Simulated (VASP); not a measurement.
LiH:

```xyz
2
Lattice="0.0000 1.9985 1.9985 1.9985 0.0000 1.9985 1.9985 1.9985 0.0000" Properties=species:S:1:pos:R:3 pbc="T T T"
Li    0.0000    0.0000    0.0000
H     1.9985    1.9985    1.9985
```

Base run:

- Program: VASP 6.6.1
- Functional: HSE06
- Potentials or basis: VASP PAW PBE potentials, release 64 (Li_sv, H)
- Cutoff: 520 eV
- k mesh: 8 × 8 × 8
- Occupations: gaussian, width 0.01 eV
- Spin: no spin polarisation

Its results: band gap on the k mesh 3.96 eV.

Task: After a change of settings the same cell gave: band gap on the k mesh 2.97 eV. Which change was it?
A. functional from HSE06 to PBE; further incar settings from ALGO = Normal; EDIFF = 1e-07; NBANDS = 9 to ALGO = Normal; EDIFF = 1e-06; NBANDS = 9
B. functional from HSE06 to r2SCAN; further incar settings from ALGO = Normal; EDIFF = 1e-07; NBANDS = 9 to ALGO = Normal; EDIFF = 1e-06; NBANDS = 9
C. functional from HSE06 to PBE0; further incar settings from ALGO = Normal; EDIFF = 1e-07; NBANDS = 9 to ALGO = Normal; EDIFF = 1e-06; NBANDS = 9

Result: A.

Time and hardware: 5 timed runs behind this (inputs of 2 atoms) needed 2.8 s to 2.8 min of wall time each (median 12 s), on one MPI rank of Intel Xeon Platinum 8488C (Sapphire Rapids). The hosts were shared with other jobs.
